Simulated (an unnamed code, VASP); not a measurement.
One calculation of Co, two programs

```
CELL_PARAMETERS angstrom
0.00000 1.66480 1.66480
1.66480 0.00000 1.66480
1.66480 1.66480 0.00000
ATOMIC_POSITIONS crystal
Co 0.00000 0.00000 0.00000
```

Alike in both runs: task single point; functional LDA; k mesh 18 × 18 × 18; occupations fermi-dirac, width 0.1 eV; no spin polarisation.

```csv
,VASP,unnamed code
version,VASP 6.6.1,unnamed code
potentials or method,"VASP PAW LDA potentials, release 64 (Co_sv), cutoff 600 eV","plane waves (420 eV) with PAW, scalar-relativistic"
valence electrons in the cell,17,17
```

The unnamed code gave:

* pressure (GPa): 14.1

Which values does VASP return?

Pressure (GPa): 10.6.

LDA's correlation is that of Perdew and Zunger in VASP and of Perdew and Wang (1992) in the unnamed code.

Run times:

- unnamed code: 0.75 s of wall time on 2 threads of an Intel Xeon Platinum 8559C (Emerald Rapids).

Each run was timed once on a shared host, so it is rough. A run may also have computed things that aren't shown. The unnamed code was a development build. These times show the scale of the cost.
